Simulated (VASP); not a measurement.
The system is Al3Au.

```
Al Au
1.0
     4.96588    0.00000    0.00000
     1.66175    4.67959    0.00000
    -3.31382   -2.33979    2.86425
Al Au
3 1
Direct
  0.75000 0.25000 0.50000
  0.25000 0.75000 0.50000
  0.50000 0.50000 0.00000
  0.00000 0.00000 0.00000
```

Base run:

- Program: VASP 6.6.1
- Functional: r2SCAN
- Potentials or basis: VASP PAW PBE potentials, release 64 (Al, Au)
- Cutoff: 550 eV
- k mesh: 8 × 8 × 8
- Occupations: methfessel-paxton, width 0.1 eV
- Spin: no spin polarisation

Its results: band gap on the k mesh zero (bands 10 and 11 overlap by 3.56 eV); pressure -3.2 GPa.

Question: The run is repeated on the same cell with these changes: k mesh from 8 × 8 × 8 to 3 × 3 × 3. What comes out?

Answer: Band gap on the k mesh zero (bands 10 and 11 overlap by 2.28 eV); pressure -3.6 GPa.

Caveats: some runs use coarse meshes; the PAW data sets were made with another functional, which shifts forces and pressure a little; spin-orbit coupling is left out, which moves the levels of the heavy elements; the cell stands under tension (at least some runs).

Run times: of two timed runs behind this (r2SCAN single point; inputs of 4 atoms), the shorter needed 28 s of wall time and the longer 2.8 min, on one MPI rank of Intel Xeon 8481C. Launch command: `mpirun -np 1 vasp_std > vasp.out`. The hosts were shared with other jobs, which can slow a run.
